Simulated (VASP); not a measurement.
# CaF2: single point with LDA

The system is CaF2.

```
CELL_PARAMETERS angstrom
5.66687 0.00000 0.00000
0.00000 3.39533 0.00000
0.00000 0.00000 6.73330
ATOMIC_POSITIONS crystal
Ca 0.24855 0.25000 0.88267
Ca 0.75145 0.75000 0.11733
Ca 0.74855 0.25000 0.61733
Ca 0.25145 0.75000 0.38267
F 0.47257 0.25000 0.16976
F 0.52743 0.75000 0.83024
F 0.97257 0.25000 0.33024
F 0.02743 0.75000 0.66976
F 0.64428 0.75000 0.42972
F 0.35572 0.25000 0.57028
F 0.14428 0.75000 0.07028
F 0.85572 0.25000 0.92972
```

```
Program             : VASP 6.6.1
Task                : single point
Functional          : LDA
Potentials or basis : VASP PAW LDA potentials, release 64 (Ca_sv, F)
Cutoff              : 600 eV
k mesh              : 4 × 6 × 4
Occupations         : gaussian, width 0.02 eV
Spin                : no spin polarisation
```

| Quantity | Value |
| --- | --- |
| Pressure | 7.9 GPa |
| Largest force | 0.026 eV/Å |
| Band gap on the k mesh | 8.06 eV |

Forces on the atoms (eV/Å):
```
Ca   0.009  0.000 -0.022
Ca  -0.009  0.000  0.022
Ca   0.009  0.000  0.022
Ca  -0.009  0.000 -0.022
F   -0.010  0.000  0.024
F    0.010  0.000 -0.024
F   -0.010  0.000 -0.024
F    0.010  0.000  0.024
F    0.002  0.000 -0.003
F   -0.002  0.000  0.003
F    0.002  0.000  0.003
F   -0.002  0.000 -0.003
```

Stress tensor (GPa, compression positive):
```
7.84 0.00 0.00
0.00 7.90 0.00
0.00 0.00 8.10
```

Levels at points of the mesh, in eV from the valence-band top:
```csv
k point,band 45,band 46,band 47,band 48,band 49,band 50,band 51,band 52
"(0.00, 0.00, 0.00)",-0.39,-0.06,-0.01,0.00,8.06,8.46,8.81,9.00
"(0.50, 0.00, 0.00)",-0.40,-0.40,-0.14,-0.14,8.74,8.74,9.33,9.33
"(0.00, 0.50, 0.00)",-0.56,-0.56,-0.16,-0.16,9.25,9.25,9.83,9.83
"(0.50, 0.50, 0.00)",-0.25,-0.25,-0.25,-0.25,9.68,9.68,9.68,9.68
"(0.00, 0.00, 0.50)",-0.28,-0.28,-0.11,-0.11,8.70,8.70,9.00,9.00
"(0.50, 0.00, 0.50)",-0.30,-0.30,-0.27,-0.27,8.98,8.98,9.44,9.44
"(0.00, 0.50, 0.50)",-0.41,-0.41,-0.24,-0.24,9.22,9.22,9.65,9.65
"(0.50, 0.50, 0.50)",-0.24,-0.24,-0.24,-0.24,9.72,9.72,9.72,9.72
```

Run time: 8.5 min on 1 thread of Oxide Virtual Turin-like Processor, with other jobs on the host, peak memory 0.33 GiB.

Caveat: the cell stands under pressure. A k mesh can miss the band edges.
